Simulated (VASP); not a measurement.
Here is a VASP 6.6.1 calculation.

The input INCAR:

```
SYSTEM = RaSe
ALGO     = Normal         ! electronic algorithm
EDIFF    = 1E-6           ! SCF threshold, eV
ENCUT    = 520            ! plane-wave cutoff, eV
GGA      = PE             ! functional
ISIF     = 2              ! what is computed and relaxed
ISMEAR   = 0              ! smearing method
LASPH    = .True.         ! aspherical terms in the spheres
LCHARG   = .False.        ! write CHGCAR
LREAL    = .False.        ! projectors in reciprocal space
LWAVE    = .False.        ! write WAVECAR
NBANDS   = 15             ! bands
NELM     = 100            ! most SCF steps
PREC     = Accurate       ! precision mode
SIGMA    = 0.05           ! smearing width, eV
```

KPOINTS

```
k-points
0
Gamma
  8 8 8
  0 0 0
```

Contents of POSCAR:

```
RaSe
1.0
    4.2531933555      0.0000000000      0.0000000000
    0.0000000000      4.2531933555      0.0000000000
    0.0000000000      0.0000000000      4.2531933555
Ra Se
1 1
Direct
    0.0000000000      0.0000000000      0.0000000000
    0.5000000000      0.5000000000      0.5000000000
```

Potentials or basis: VASP PAW PBE potentials, release 64 (Ra_sv, Se).

Run with:

```sh
$ cat potpaw_PBE.64/Ra_sv/POTCAR potpaw_PBE.64/Se/POTCAR > POTCAR
$ mpirun -np 1 vasp_std > vasp.out
```

Question: Predict the pressure.

Answer: -3.3 GPa.

Question: Predict the band gap on the k mesh.

Answer: 1.64 eV (least direct gap 1.74 eV).

Caveat: the cell stands under tension; spin-orbit coupling is left out, which moves the levels of the heavy elements. A k mesh can miss the band edges.

The PBE single point behind this (2 atoms in its input) took 38 s of wall time on one MPI rank of AMD EPYC 7R43 (Zen 3). The host was shared, so the time is rough.
